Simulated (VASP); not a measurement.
SiCl3: relaxation of cell and atoms with PBE

SiCl3:

```
Si Cl
1.0
     7.02417    0.00000    0.00000
    -3.51208    6.08311    0.00000
     0.00000    0.00000    7.25986
Si Cl
2 6
Direct
  0.33333 0.66667 0.25000
  0.66667 0.33333 0.75000
  0.02298 0.37066 0.25000
  0.65232 0.02298 0.75000
  0.62934 0.65232 0.25000
  0.97702 0.62934 0.75000
  0.34768 0.97702 0.25000
  0.37066 0.34768 0.75000
```

```json
{"Program": "VASP 6.6.1", "Task": "relaxation of cell and atoms", "Functional": "PBE", "Potentials or basis": "VASP PAW PBE potentials, release 64 (Si, Cl)", "Cutoff": "600 eV", "k mesh": "6 × 6 × 6", "Occupations": "gaussian, width 0.1 eV", "Spin": "no spin polarisation", "Dipole correction": "no", "Further INCAR settings": "ALGO = Normal; EDIFF = 1e-06; IBRION = 2; EDIFFG = -0.01; NSW = 100; ISIF = 3"}
```

```yaml
Relaxed_volume: 40.11 Å³/atom
Relaxed_cell: a = 7.161 Å, b = 7.161 Å, c = 7.227 Å, α = 90.00°, β = 90.00°, γ = 120.00°
Space_group_after_relaxing_to_0.1_Å: P6_3/m (No. 176)
Energy_gained_by_relaxing: 0.5 meV/atom
Ionic_steps: 10
Pressure_after_relaxing: 0.0 GPa
Largest_force_after_relaxing: 0.004 eV/Å
Band_gap_on_the_k_mesh: zero (bands 25 and 26 overlap by 0.10 eV)
```

Forces on the atoms (eV/Å):
```
Si   0.000  0.000  0.000
Si   0.000  0.000  0.000
Cl   0.000  0.004  0.000
Cl  -0.003  0.002  0.000
Cl  -0.004 -0.002  0.000
Cl   0.000 -0.004  0.000
Cl   0.003 -0.002  0.000
Cl   0.004  0.002  0.000
```

The path:
```csv
step,energy change (eV),largest force (eV/Å),pressure (GPa),volume (Å³)
1,0.0000,0.0500,-0.05,310.20
2,-0.0003,0.0046,0.07,309.62
3,-0.0004,0.0116,0.03,309.79
4,-0.0005,0.0114,0.03,310.02
5,-0.0009,0.0096,0.03,310.72
6,-0.0017,0.0068,0.03,312.12
7,-0.0029,0.0020,0.02,314.93
8,-0.0041,0.0122,0.03,320.57
9,0.0008,0.1439,-0.32,323.87
10,-0.0041,0.0041,-0.01,320.91
```

Final structure:
```
Si Cl
1.0
     7.16062    0.00000    0.00000
    -3.58031    6.20128    0.00000
     0.00000    0.00000    7.22678
Si Cl
2 6
Direct
  0.33333 0.66667 0.25000
  0.66667 0.33333 0.75000
  0.02941 0.37681 0.25000
  0.65261 0.02941 0.75000
  0.62319 0.65261 0.25000
  0.97059 0.62319 0.75000
  0.34739 0.97059 0.25000
  0.37681 0.34739 0.75000
```

Levels at points of the mesh, in eV from the Fermi level:
```tsv
k point	band 23	band 24	band 25	band 26	band 27	band 28
(0.00, 0.00, 0.00)	-4.03	-3.91	-0.43	0.16	0.17	0.93
(0.50, 0.00, 0.00)	-3.77	-3.73	-0.07	0.09	0.44	0.70
(0.00, 0.00, 0.50)	-3.96	-3.96	-0.08	-0.08	0.55	0.55
(0.50, 0.00, 0.50)	-3.74	-3.74	0.02	0.02	0.54	0.54
```

Wall time 60 min on 1 thread of Intel Xeon 8259CL, on a shared host, peak memory 0.64 GiB.

Caveat: this functional lacks dispersion, which binds layers or chains, so the pressure and a relaxed spacing across them are unreliable.
